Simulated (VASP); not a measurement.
# Y in VASP: single point with BLYP

Aim: the single point of Y with BLYP.

All numbers are computed with VASP 6.6.1; they aren't measurements. Logs are shortened: lines on timing, memory, paths and dates and some standing lists are left out, and cuts for length are marked.

## 1. The cell of the first run

The cell holds a single atom in a box, 1 atom: a = 14.000 Å, b = 14.400 Å, c = 14.800 Å, α = 90.00°, β = 90.00°, γ = 90.00°.

## 2. Single point, BLYP, collinear spin

Input file INCAR:

```
SYSTEM = Y
  PREC = Accurate
  ENCUT = 400
  EDIFF = 1E-6
  ISMEAR = -1
  SIGMA = 0.01
  LREAL = .False.
  LASPH = .True.
  NELM = 200
  ALGO = Normal
  ISIF = 2
  LWAVE = .False.
  LCHARG = .False.
  ISPIN = 2
  MAGMOM = 1
  LORBIT = 11
  LMAXMIX = 4
  GGA = B5
  ALDAX = 1.0
  AGGAX = 1.0
  AGGAC = 1.0
  ALDAC = 0.0
  NBANDS = 16
  ISYM = 0
  GGA_COMPAT = .False.
```

Input file KPOINTS:

```
regular mesh
0
Gamma
  1 1 1
  0 0 0
```

Input file POSCAR:

```
Y
1.0
   14.0000000000      0.0000000000      0.0000000000
    0.0000000000     14.4000000000      0.0000000000
    0.0000000000      0.0000000000     14.8000000000
Y
1
Direct
    0.5000000000      0.5000000000      0.5000000000
```

Potentials or basis: VASP PAW PBE potentials, release 64 (Y_sv).

Started as:

```sh
> cat potpaw_PBE.64/Y_sv/POTCAR > POTCAR
> mpirun -np 1 vasp_gam > vasp.out
```

OUTCAR:

```text
SYSTEM = Y
   PREC = Accurate
   ENCUT = 400
   EDIFF = 1E-6
   ISMEAR = -1
   LREAL = .False.
   LASPH = .True.
   NELM = 200
   ISIF = 2
   ISPIN = 2
   LORBIT = 11
   GGA = B5
   ISYM = 0

 ion  position               nearest neighbor table
   1  0.500  0.500  0.500-

IMPORTANT INFORMATION: All symmetrisations will be switched off!
NOSYMM: (Re-)initialisation of all symmetry stuff for point group C_1.

----------------------------------------------------------------------------------------

                                     Primitive cell

  volume of cell :    2983.6800

  direct lattice vectors                    reciprocal lattice vectors
    14.000000000  0.000000000  0.000000000     0.071428571  0.000000000  0.000000000
     0.000000000 14.400000000  0.000000000     0.000000000  0.069444444  0.000000000
     0.000000000  0.000000000 14.800000000     0.000000000  0.000000000  0.067567568

  length of vectors
    14.000000000 14.400000000 14.800000000     0.071428571  0.069444444  0.067567568

  position of ions in fractional coordinates (direct lattice)
     0.500000000  0.500000000  0.500000000

  ion indices of the primitive-cell ions
   primitive index   ion index
                 1           1

----------------------------------------------------------------------------------------

 KPOINTS: regular mesh

Automatic generation of k-mesh.
 Grid dimensions read from file:
 generate k-points for:    1    1    1

 Generating k-lattice:

  Cartesian coordinates                     Fractional coordinates (reciprocal lattice)
     0.071428571  0.000000000  0.000000000     1.000000000  0.000000000  0.000000000
     0.000000000  0.069444444  0.000000000     0.000000000  1.000000000  0.000000000
     0.000000000  0.000000000  0.067567568     0.000000000  0.000000000  1.000000000

  Length of vectors
     0.071428571  0.069444444  0.067567568

  Shift w.r.t. Gamma in fractional coordinates (k-lattice)
     0.000000000  0.000000000  0.000000000

 Subroutine IBZKPT returns following result:
 ===========================================

 Found      1 irreducible k-points:

 Following reciprocal coordinates:
            Coordinates               Weight
  0.000000  0.000000  0.000000      1.000000
   k-points           NKPTS =      1   k-points in BZ     NKDIM =      1   number of bands    NBANDS=     16
   number of dos      NEDOS =    301   number of ions     NIONS =      1
   total plane-waves  NPLWV = 903168
   dimension x,y,z NGX =    96 NGY =   96 NGZ =   98
   dimension x,y,z NGXF=   192 NGYF=  192 NGZF=  196
   ions per type =               1
   NGX,Y,Z   is equivalent  to a cutoff of  11.40, 11.08, 11.01 a.u.
   NGXF,Y,Z  is equivalent  to a cutoff of  22.80, 22.17, 22.02 a.u.
 SYSTEM =  Y
   PREC   = accura    normal or accurate (medium, high low for compatibility)
   ISTART =      0    job   : 0-new  1-cont  2-samecut
   ICHARG =      2    charge: 1-file 2-atom 10-const
   ISPIN  =      2    spin polarized calculation?
   LNONCOLLINEAR =      F non collinear calculations
   LSORBIT =      F    spin-orbit coupling
   LASPH  =      T    aspherical Exc in radial PAW
   ENCUT  =  400.0 eV  29.40 Ry    5.42 a.u.  22.83 23.48 24.14*2*pi/ulx,y,z
   NELM   =    200;   NELMIN=  2; NELMDL= -5     # of ELM steps
   EDIFF  = 0.1E-05   stopping-criterion for ELM
   LREAL  =      F    real-space projection
   EDIFFG = 0.1E-04   stopping-criterion for IOM
   NSW    =      0    number of steps for IOM
   IBRION =     -1    ionic relax: 0-MD 1-quasi-New 2-CG
   NFREE  =      0    steps in history (QN), initial steepest desc. (CG)
   ISIF   =      2    stress and relaxation
   ISYM   =      0    0-nonsym 1-usesym 2-fastsym
   POTIM  = 0.5000    time-step for ionic-motion
   TEBEG  =    0.0;   TEEND  =   0.0 temperature during run
   PSTRESS=    0.0 pullay stress
   NELECT =      11.0000    total number of electrons
   NUPDOWN=      -1.0000    fix difference up-down
   EMIN   =  10.00;   EMAX   =-10.00  energy-range for DOS
   EFERMI =   0.00;   METHOD = LEGACY
   ISMEAR =    -1;   SIGMA  =   0.01  broadening in eV -4-tet -1-fermi 0-gaus
   EFERMI_NEDOS =   21; number of points for ismear=-14 and -15
   IALGO  =     38    algorithm
   IMIX   =      4    mixing-type and parameters
     AMIX     =   0.40;   BMIX     =  1.00
     AMIX_MAG =   1.60;   BMIX_MAG =  1.00
  volume/ion in A,a.u.               =    2983.68     20134.87
  Fermi-wavevector in a.u.,A,eV,Ry     =   0.252904  0.477918  0.870232  0.063960
  Thomas-Fermi vector in A             =   1.072337
   LORBIT       =     11    0 simple, 1 ext, 2 COOP (PROOUT), +10 PAW based schemes
   GGA     = B5    functional components
   LHFCALC =     F    Hartree Fock is set to
   AEXX    =    0.0000 exact exchange contribution
   IVDW    =     0    specifies the selected vdW correction
   LEPSILON=     F    determine dielectric tensor
   LRPA    =     F    only Hartree local field effects (RPA)
 spin polarized calculation
  energy-cutoff  :      400.00
  volume of cell :     2983.68
 maximum number of plane-waves:     27122
 NGX is ok and might be reduce to    90

 number of electron      11.0000000 magnetization       1.0000000

 Free energy of the ion-electron system (eV)
  ---------------------------------------------------
  ext. energy  EPLUGINS =         0.00000000
  ---------------------------------------------------
  free energy    TOTEN  =        -2.20181611 eV

  energy without entropy =       -2.20181611  energy(sigma->0) =       -2.20181611

 E-fermi :  -2.4789     XC(G=0):  -0.4799

 val. band max:       -2.6839095036   @ k =   0.0000   0.0000   0.0000
 cond. band min:      -2.2732515058   @ k =   0.0000   0.0000   0.0000
 fundamental gap:      0.4106579978
 Fermi energy:        -2.4789394236

 spin component 1

 k-point     1 :       0.0000    0.0000    0.0000
  band No.  band energies     occupation
      1     -47.5138      1.00000
      2     -27.6436      1.00000
      3     -27.4537      1.00000
      4     -27.4537      1.00000
      5      -3.8806      1.00000
      6      -2.6839      1.00000
      7      -2.2733      0.00000
      8      -2.2289      0.00000
      9      -2.2288      0.00000
     10      -1.9206      0.00000
     11      -1.1836      0.00000
     12      -1.1797      0.00000
     13      -1.0869      0.00000
     14      -0.0670      0.00000
     15       0.5446      0.00000
     16       0.5702      0.00000
 Fermi energy:        -2.4789394236

 spin component 2

 k-point     1 :       0.0000    0.0000    0.0000
  band No.  band energies     occupation
      1     -47.1979      1.00000
      2     -27.5855      1.00000
      3     -26.9273      1.00000
      4     -26.9272      1.00000
      5      -3.7018      1.00000
      6      -2.1413      0.00000
      7      -2.0697      0.00000
      8      -2.0696      0.00000
      9      -1.7546      0.00000
     10      -1.3812      0.00000
     11      -1.2556      0.00000
     12      -0.9140      0.00000
     13      -0.9090      0.00000
     14      -0.0463      0.00000
     15       0.5585      0.00000
     16       0.6202      0.00000

------------------------ aborting loop because EDIFF is reached ----------------------------------------

  FORCE on cell =-STRESS in cart. coord.  units (eV):
  Direction    XX          YY          ZZ          XY          YZ          ZX
  --------------------------------------------------------------------------------------
  -------------------------------------------------------------------------------------
  Total       -0.0055826     -0.0052453     -0.0056983     -0.0005881      0.0009329      0.0000249
  in kB       -0.0029977     -0.0028166     -0.0030599     -0.0003158      0.0005009      0.0000134
  external PRESSURE =      -0.0029581 kB  Pullay stress =       0.0000000 kB

 VOLUME and BASIS-vectors are now :
 -----------------------------------------------------------------------------
  energy-cutoff  :      400.00
  volume of cell :     2983.68
      direct lattice vectors                 reciprocal lattice vectors
    14.000000000  0.000000000  0.000000000     0.071428571  0.000000000  0.000000000
     0.000000000 14.400000000  0.000000000     0.000000000  0.069444444  0.000000000
     0.000000000  0.000000000 14.800000000     0.000000000  0.000000000  0.067567568

 POSITION                                       TOTAL-FORCE (eV/Angst)
 -----------------------------------------------------------------------------------
      7.00000      7.20000      7.40000         0.000029      0.000014      0.000086
 -----------------------------------------------------------------------------------
    total drift:                                0.000029      0.000014      0.000086

  FREE ENERGIE OF THE ION-ELECTRON SYSTEM (eV)
  ---------------------------------------------------
  free  energy   TOTEN  =        -2.2018161081 eV

  energy  without entropy=       -2.2018161076  energy(sigma->0) =       -2.20181611

 total charge

# of ion       s       p       d       f       tot
--------------------------------------------------
    1        2.459   5.865   0.695   0.002   9.021

 magnetization (x)

# of ion       s       p       d       f       tot
--------------------------------------------------
    1        0.018   0.008   0.635  -0.001   0.660
```

It took 11 min on 1 thread of Intel Xeon (Emerald Rapids), shared host; peak memory 2 GiB.

Results:

```yaml
Free_energy: -2.2018 eV
Pressure: 0.0 GPa
Band_gap_on_the_k_mesh: 0.41 eV
Net_moment: 1.00 μB per cell
Site_moments: Y +0.66 μB
Valence_electrons_inside_the_program's_atomic_spheres: Y 9.02
```

Caveat: the PAW data sets were made with another functional, which shifts forces and pressure a little.
